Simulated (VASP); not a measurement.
# CO (P4/nmm) in VASP: a series of runs

CO is run at these levels: PBE; tasks: single point.

All numbers are computed with VASP 6.6.1; they aren't measurements. Logs are shortened: lines on timing, memory, paths and dates and some standing lists are left out, and cuts for length are marked.

## (1) The cell of the first run

It takes space group P4/nmm (No. 129, tetragonal). Conventional cell: a = 3.121 Å, b = 3.121 Å, c = 3.765 Å, α = 90.00°, β = 90.00°, γ = 90.00°. C (site symmetry 4mm) has 4 O at 1.72 Å within 2.3 Å. Within 2.3 Å of O (site symmetry -4m2) lie 4 C at 1.72 Å and 4 O at 2.21 Å.

## (2) Single point, PBE

Input file INCAR:

```
SYSTEM = CO
PREC = Accurate ; ENCUT = 600
EDIFF = 1E-6 ; ISMEAR = 0
SIGMA = 0.1 ; LREAL = .False.
LASPH = .True. ; NELM = 120
ALGO = Normal ; ISIF = 2
LWAVE = .False. ; LCHARG = .False.
GGA = PE ; NBANDS = 30
GGA_COMPAT = .False.
```

Input file KPOINTS:

```
regular mesh
0
Gamma
  8 6 4
  0 0 0
```

Input file POSCAR:

```
CO
1.0
    0.0000000000      3.1209159327      0.0000000000
    0.0000000000      0.0000000000      3.7652165670
    6.2418318653      0.0000000000      0.0000000000
C O
4 4
Direct
    0.5000000000      0.1931073190      0.5000000000
    0.5000000000      0.1931073190      0.0000000000
    0.0000000000      0.8068926810      0.2500000000
    0.0000000000      0.8068926810      0.7500000000
    0.0000000000      0.0000000000      0.0000000000
    0.0000000000      0.0000000000      0.5000000000
    0.5000000000      0.0000000000      0.2500000000
    0.5000000000      0.0000000000      0.7500000000
```

Potentials or basis: VASP PAW PBE potentials, release 64 (C, O).

Command:

```sh
cat potpaw_PBE.64/C/POTCAR potpaw_PBE.64/O/POTCAR > POTCAR
mpirun -np 1 vasp_std > vasp.out
```

OUTCAR:

```text
SYSTEM = CO
   PREC = Accurate
   ENCUT = 600
   EDIFF = 1E-6
   ISMEAR = 0
   LREAL = .False.
   LASPH = .True.
   NELM = 120
   ISIF = 2
   GGA = PE

 ion  position               nearest neighbor table
   1  0.500  0.193  0.500-   7 1.72   8 1.72   6 1.72   6 1.72
   2  0.500  0.193  0.000-   7 1.72   8 1.72   5 1.72   5 1.72
   3  0.000  0.807  0.250-   5 1.72   6 1.72   7 1.72   7 1.72
   4  0.000  0.807  0.750-   5 1.72   6 1.72   8 1.72   8 1.72
   5  0.000  0.000  0.000-   3 1.72   4 1.72   2 1.72   2 1.72
   6  0.000  0.000  0.500-   3 1.72   4 1.72   1 1.72   1 1.72
   7  0.500  0.000  0.250-   1 1.72   2 1.72   3 1.72   3 1.72
   8  0.500  0.000  0.750-   1 1.72   2 1.72   4 1.72   4 1.72

  LATTYP: Found a simple orthorhombic cell.
 ALAT       =     3.1209159327
 B/A-ratio  =     1.2064460076
 C/A-ratio  =     2.0000000000

  Lattice vectors:

 A1 = (   0.0000000000,   3.1209159327,   0.0000000000)
 A2 = (   0.0000000000,   0.0000000000,   3.7652165670)
 A3 = (   6.2418318653,   0.0000000000,   0.0000000000)

Analysis of symmetry for initial positions (statically):
=====================================================================
 Subroutine PRICEL returns following result:

  LATTYP: Found a simple tetragonal cell.
 ALAT       =     3.1209159327
 C/A-ratio  =     1.2064460076

  Lattice vectors:

 A1 = (   0.0000000000,  -3.1209159327,   0.0000000000)
 A2 = (   3.1209159327,   0.0000000000,   0.0000000000)
 A3 = (   0.0000000000,   0.0000000000,   3.7652165670)

   2 primitive cells build up your supercell.

 Routine SETGRP: Setting up the symmetry group for a
 simple orthorhombic supercell.

 Subroutine GETGRP returns: Found  8 space group operations
 (whereof  4 operations were pure point group operations)
 out of a pool of  8 trial point group operations.

The static configuration has the point symmetry C_2v.
 The point group associated with its full space group is D_2h.

Analysis of symmetry for dynamics (positions and initial velocities):
=====================================================================
 Subroutine PRICEL returns following result:

  LATTYP: Found a simple tetragonal cell.
 ALAT       =     3.1209159327
 C/A-ratio  =     1.2064460076

  Lattice vectors:

[... 119 lines left out ...]
   LREAL  =      F    real-space projection
   EDIFFG = 0.1E-04   stopping-criterion for IOM
   NSW    =      0    number of steps for IOM
   IBRION =     -1    ionic relax: 0-MD 1-quasi-New 2-CG
   NFREE  =      0    steps in history (QN), initial steepest desc. (CG)
   ISIF   =      2    stress and relaxation
   ISYM   =      2    0-nonsym 1-usesym 2-fastsym
   POTIM  = 0.5000    time-step for ionic-motion
   TEBEG  =    0.0;   TEEND  =   0.0 temperature during run
   PSTRESS=    0.0 pullay stress
   NELECT =      40.0000    total number of electrons
   NUPDOWN=      -1.0000    fix difference up-down
   EMIN   =  10.00;   EMAX   =-10.00  energy-range for DOS
   EFERMI =   0.00;   METHOD = LEGACY
   ISMEAR =     0;   SIGMA  =   0.10  broadening in eV -4-tet -1-fermi 0-gaus
   EFERMI_NEDOS =   21; number of points for ismear=-14 and -15
   IALGO  =     38    algorithm
   IMIX   =      4    mixing-type and parameters
     AMIX     =   0.40;   BMIX     =  1.00
     AMIX_MAG =   1.60;   BMIX_MAG =  1.00
  volume/ion in A,a.u.               =       9.17        61.87
  Fermi-wavevector in a.u.,A,eV,Ry     =   1.337520  2.527545 24.340258  1.788958
  Thomas-Fermi vector in A             =   2.466062
   LORBIT       =      0    0 simple, 1 ext, 2 COOP (PROOUT), +10 PAW based schemes
   GGA     = PE    functional components
   LHFCALC =     F    Hartree Fock is set to
   AEXX    =    0.0000 exact exchange contribution
   IVDW    =     0    specifies the selected vdW correction
   LEPSILON=     F    determine dielectric tensor
   LRPA    =     F    only Hartree local field effects (RPA)
 non-spin polarized calculation
 Gauss-broadening in eV      SIGMA  =   0.10
  energy-cutoff  :      600.00
  volume of cell :       73.35
 maximum number of plane-waves:      2482
 NGX is ok and might be reduce to    28

 number of electron      39.9999999 magnetization

 Free energy of the ion-electron system (eV)
  ---------------------------------------------------
  ext. energy  EPLUGINS =         0.00000000
  ---------------------------------------------------
  free energy    TOTEN  =       -41.47576151 eV

  energy without entropy =      -41.46372603  energy(sigma->0) =      -41.46974377

 E-fermi :   3.6529     XC(G=0): -10.6436

 val. band max:        3.6010096563   @ k =   0.2500   0.3333   0.2500
 cond. band min:       3.6549009710   @ k =   0.0000   0.5000   0.5000
 fundamental gap:      0.0538913147
 Fermi energy:         3.6528608993

 k-point     1 :       0.0000    0.0000    0.0000
  band No.  band energies     occupation
      1     -20.4548      2.00000
      2     -18.0385      2.00000
      3     -18.0385      2.00000
      4     -14.5519      2.00000
      5      -6.9970      2.00000
      6      -6.3850      2.00000
[... 781 lines left out ...]
     29       9.3415      0.00000
     30       9.5281      0.00000

 [... further k-points ...]

------------------------ aborting loop because EDIFF is reached ----------------------------------------

  FORCE on cell =-STRESS in cart. coord.  units (eV):
  Direction    XX          YY          ZZ          XY          YZ          ZX
  --------------------------------------------------------------------------------------
  -------------------------------------------------------------------------------------
  Total        0.2248316      0.2232298     -0.6244426      0.0000000      0.0000000      0.0000000
  in kB        4.9111575      4.8761670    -13.6401462      0.0000000      0.0000000      0.0000000
  external PRESSURE =      -1.2842739 kB  Pullay stress =       0.0000000 kB

 VOLUME and BASIS-vectors are now :
 -----------------------------------------------------------------------------
  energy-cutoff  :      600.00
  volume of cell :       73.35
      direct lattice vectors                 reciprocal lattice vectors
     0.000000000  3.120915933  0.000000000     0.000000000  0.320418756  0.000000000
     0.000000000  0.000000000  3.765216567     0.000000000  0.000000000  0.265588973
     6.241831865  0.000000000  0.000000000     0.160209378  0.000000000  0.000000000

 POSITION                                       TOTAL-FORCE (eV/Angst)
 -----------------------------------------------------------------------------------
      3.12092      1.56046      0.72709        -0.000000     -0.000000     -0.124870
      0.00000      1.56046      0.72709        -0.000000     -0.000000     -0.124870
      1.56046      0.00000      3.03813         0.000000      0.000000      0.124870
      4.68137      0.00000      3.03813         0.000000      0.000000      0.124870
      0.00000      0.00000      0.00000         0.000000     -0.000000     -0.000003
      3.12092      0.00000      0.00000         0.000000     -0.000000     -0.000003
      1.56046      1.56046      0.00000         0.000000      0.000000      0.000003
      4.68137      1.56046      0.00000         0.000000      0.000000      0.000003
 -----------------------------------------------------------------------------------
    total drift:                                0.000000      0.000000      0.000000

  FREE ENERGIE OF THE ION-ELECTRON SYSTEM (eV)
  ---------------------------------------------------
  free  energy   TOTEN  =       -41.4757615105 eV

  energy  without entropy=      -41.4637260262  energy(sigma->0) =      -41.46974377
```

stdout:

```text
POSCAR found type information on POSCAR C O
 POSCAR found :  2 types and       8 ions
 scaLAPACK will be used
 LDA part: xc-table for (Slater+PW92), standard interpolation
 POSCAR, INCAR and KPOINTS ok, starting setup
 FFT: planning ... GRIDC
 FFT: planning ... GRID_SOFT
 FFT: planning ... GRID
 WAVECAR not read
 entering main loop
```

It took 3.1 min on 1 thread of Intel Xeon (Emerald Rapids), shared host; peak memory 0.26 GiB.

Results:

```
Free energy            : -41.4758 eV
Pressure               : -0.1 GPa
Largest force          : 0.125 eV/Å
Band gap on the k mesh : 0.05 eV
```

Forces on the atoms (eV/Å):
```
C    0.000  0.000 -0.125
C    0.000  0.000 -0.125
C    0.000  0.000  0.125
C    0.000  0.000  0.125
O    0.000  0.000  0.000
O    0.000  0.000  0.000
O    0.000  0.000  0.000
O    0.000  0.000  0.000
```

Stress tensor (GPa, compression positive):
```
 0.49  0.00  0.00
 0.00  0.49  0.00
 0.00  0.00 -1.36
```

## (3) Single point, PBE

Input file INCAR:

```
SYSTEM = CO
ALGO = Normal ; EDIFF = 1E-6
ENCUT = 600 ; GGA = PE
GGA_COMPAT = .FALSE. ; ISIF = 2
ISMEAR = 1 ; LASPH = .TRUE.
LCHARG = .FALSE. ; LREAL = .FALSE.
LWAVE = .FALSE. ; NBANDS = 18
NELM = 120 ; PREC = Accurate
SIGMA = 0.1
```

Input file KPOINTS:

```
k-points
0
G
  14 14 12
  0 0 0
```

Input file POSCAR:

```
CO
1.0
    3.1239086986      0.0000000000      0.0000000000
    0.0000000000      3.1239086986      0.0000000000
    0.0000000000      0.0000000000      3.7469469947
C O
2 2
Direct
    0.0000000000      0.5000000000      0.1932451086
    0.5000000000      0.0000000000      0.8067548914
    0.0000000000      0.0000000000      0.0000000000
    0.5000000000      0.5000000000      0.0000000000
```

Potentials or basis: VASP PAW PBE potentials, release 64 (C, O).

Command:

```sh
cat potpaw_PBE.64/C/POTCAR potpaw_PBE.64/O/POTCAR > POTCAR
mpirun -np 1 vasp_std > vasp.out
```

OUTCAR:

```text
SYSTEM = CO
   EDIFF = 1E-6
   ENCUT = 600
   GGA = PE
   ISIF = 2
   ISMEAR = 1
   LASPH = .TRUE.
   LREAL = .FALSE.
   NELM = 120
   PREC = Accurate

 ion  position               nearest neighbor table
   1  0.000  0.500  0.193-   3 1.72   4 1.72   3 1.72   4 1.72
   2  0.500  0.000  0.807-   3 1.72   4 1.72   4 1.72   3 1.72
   3  0.000  0.000  0.000-   1 1.72   2 1.72   1 1.72   2 1.72
   4  0.500  0.500  0.000-   1 1.72   2 1.72   2 1.72   1 1.72

  LATTYP: Found a simple tetragonal cell.
 ALAT       =     3.1239086986
 C/A-ratio  =     1.1994419031

  Lattice vectors:

 A1 = (   3.1239086986,   0.0000000000,   0.0000000000)
 A2 = (   0.0000000000,   3.1239086986,   0.0000000000)
 A3 = (   0.0000000000,   0.0000000000,   3.7469469947)

Analysis of symmetry for initial positions (statically):
=====================================================================
 Subroutine PRICEL returns:
 Original cell was already a primitive cell.

[... 173 lines left out ...]

  energy without entropy =      -20.75121860  energy(sigma->0) =      -20.75168994

 E-fermi :   3.7057     XC(G=0): -10.6651

 val. band max:        3.6950986799   @ k =   0.2857   0.0000   0.2500
 cond. band min:       3.7058749066   @ k =   0.2857   0.0000   0.3333
 fundamental gap:      0.0107762267
 Fermi energy:         3.7057016080

 k-point     1 :       0.0000    0.0000    0.0000
  band No.  band energies     occupation
      1     -20.4321      2.00000
      2     -14.5479      2.00000
      3      -6.9422      2.00000
      4      -6.3680      2.00000
      5      -6.3680      2.00000
      6      -1.2952      2.00000
[... 481 lines left out ...]
      5      -4.1368      2.00000
      6      -2.3579      2.00000
[... 10 lines left out ...]
     17      15.3428      0.00000
     18      15.6268      0.00000

 [... further k-points ...]

------------------------ aborting loop because EDIFF is reached ----------------------------------------

  FORCE on cell =-STRESS in cart. coord.  units (eV):
  Direction    XX          YY          ZZ          XY          YZ          ZX
  --------------------------------------------------------------------------------------
  -------------------------------------------------------------------------------------
  Total       -0.0927898     -0.0927898     -0.0330440      0.0000000      0.0000000      0.0000000
  in kB       -4.0657102     -4.0657102     -1.4478684      0.0000000      0.0000000      0.0000000
  external PRESSURE =      -3.1930963 kB  Pullay stress =       0.0000000 kB

 VOLUME and BASIS-vectors are now :
 -----------------------------------------------------------------------------
  energy-cutoff  :      600.00
  volume of cell :       36.57
      direct lattice vectors                 reciprocal lattice vectors
     3.123908699  0.000000000  0.000000000     0.320111788  0.000000000  0.000000000
     0.000000000  3.123908699  0.000000000     0.000000000  0.320111788  0.000000000
     0.000000000  0.000000000  3.746946995     0.000000000  0.000000000  0.266883946

 POSITION                                       TOTAL-FORCE (eV/Angst)
 -----------------------------------------------------------------------------------
      0.00000      1.56195      0.72408        -0.000000      0.000000      0.029424
      1.56195      0.00000      3.02287        -0.000000     -0.000000     -0.029424
      0.00000      0.00000      0.00000        -0.000000     -0.000000      0.000000
      1.56195      1.56195      0.00000         0.000000      0.000000      0.000000
 -----------------------------------------------------------------------------------
    total drift:                                0.000000      0.000000     -0.000000

  FREE ENERGIE OF THE ION-ELECTRON SYSTEM (eV)
  ---------------------------------------------------
  free  energy   TOTEN  =       -20.7519256039 eV

  energy  without entropy=      -20.7512186034  energy(sigma->0) =      -20.75168994
```

It took 3 min on 1 thread of Intel Xeon 8481C, shared host; peak memory 0.28 GiB.

What came out:

- Free energy: -20.7519 eV
- Pressure: -0.3 GPa
- Largest force: 0.029 eV/Å
- Band gap on the k mesh: zero (bands 10 and 11 overlap by 0.08 eV)

Forces on the atoms (eV/Å):
```
C    0.000  0.000  0.029
C    0.000  0.000 -0.029
O    0.000  0.000  0.000
O    0.000  0.000  0.000
```

## (4) Single point, PBE, collinear spin, ferromagnetic start

Input file INCAR:

```
PREC = Accurate
ENCUT = 600
EDIFF = 1E-6
ISMEAR = 0
SIGMA = 0.1
LREAL = F
LASPH = T
NELM = 200
ALGO = Normal
ISIF = 2
LWAVE = F
LCHARG = F
ISPIN = 2
MAGMOM = 1 1 1 1
LORBIT = 11
GGA = PE
NBANDS = 22
GGA_COMPAT = F
```

Input file KPOINTS:

```
regular mesh
0
Gamma
  6 6 4
```

Input file POSCAR:

```
CO
1.0
    3.3922278395      0.0000000000      0.0000000000
    0.0000000000      3.3922278395      0.0000000000
    0.0000000000      0.0000000000      4.2863748516
C O
2 2
Direct
    0.0000000000      0.5000000000      0.2351000000
    0.5000000000      0.0000000000      0.7649000000
    0.0000000000      0.0000000000      0.0000000000
    0.5000000000      0.5000000000      0.0000000000
```

Command:

```sh
cat potpaw_PBE.64/C/POTCAR potpaw_PBE.64/O/POTCAR > POTCAR
mpirun -np 1 vasp_std > vasp.out
```

Wall time 80 s (1 thread of Oxide Virtual Turin-like, shared host); peak memory 0.18 GiB.

It converged, with:

```
Free energy                                           : -19.2109 eV
Pressure                                              : -22.0 GPa
Largest force                                         : 3.112 eV/Å
Band gap on the k mesh                                : zero (filled and empty bands overlap)
Net moment                                            : 0.00 μB per cell
Valence electrons inside the program's atomic spheres : C 1.90; O 4.77
```

Forces on the atoms (eV/Å):
```
C    0.000  0.000 -3.112
C    0.000  0.000  3.112
O    0.000  0.000  0.000
O    0.000  0.000  0.000
```

Stress tensor (GPa, compression positive):
```
-22.68   0.00   0.00
  0.00 -22.68   0.00
  0.00   0.00 -20.51
```

Levels at points of the mesh, in eV from the Fermi level:
Spin up:
| k point | band 7 | band 8 | band 9 | band 10 | band 11 | band 12 | band 13 | band 14 |
| --- | --- | --- | --- | --- | --- | --- | --- | --- |
| (0.00, 0.00, 0.00) | -1.80 | -1.80 | -1.61 | -0.50 | 0.81 | 1.54 | 3.23 | 3.23 |
| (0.50, 0.00, 0.00) | -3.64 | -3.64 | -1.72 | -1.72 | 2.72 | 2.72 | 3.88 | 3.88 |
| (0.50, 0.50, 0.00) | -2.44 | -2.44 | -0.08 | -0.08 | 1.33 | 1.33 | 3.76 | 3.76 |
| (0.00, 0.00, 0.50) | -1.87 | -1.87 | -1.70 | -0.56 | -0.21 | 2.14 | 2.64 | 2.64 |
| (0.50, 0.00, 0.50) | -3.93 | -3.93 | -1.15 | -1.15 | 3.32 | 3.32 | 3.54 | 3.54 |
| (0.50, 0.50, 0.50) | -2.91 | -2.91 | -0.07 | -0.07 | 2.52 | 2.52 | 4.09 | 4.09 |
Spin down:
```csv
k point,band 7,band 8,band 9,band 10,band 11,band 12,band 13,band 14
"(0.00, 0.00, 0.00)",-1.80,-1.80,-1.61,-0.50,0.81,1.54,3.23,3.23
"(0.50, 0.00, 0.00)",-3.64,-3.64,-1.72,-1.72,2.72,2.72,3.88,3.88
"(0.50, 0.50, 0.00)",-2.44,-2.44,-0.08,-0.08,1.33,1.33,3.76,3.76
"(0.00, 0.00, 0.50)",-1.87,-1.87,-1.70,-0.56,-0.21,2.14,2.64,2.64
"(0.50, 0.00, 0.50)",-3.93,-3.93,-1.15,-1.15,3.32,3.32,3.54,3.54
"(0.50, 0.50, 0.50)",-2.91,-2.91,-0.07,-0.07,2.52,2.52,4.09,4.09
```

Caveat: the k points lie up to 0.37 Å⁻¹ apart; forces of over 1 eV/Å act on the atoms, so gaps and moduli don't describe the material at rest.

[end of part 1 of 2]

The gap in the log of VASP goes by the Fermi energy; the results here count the filled bands.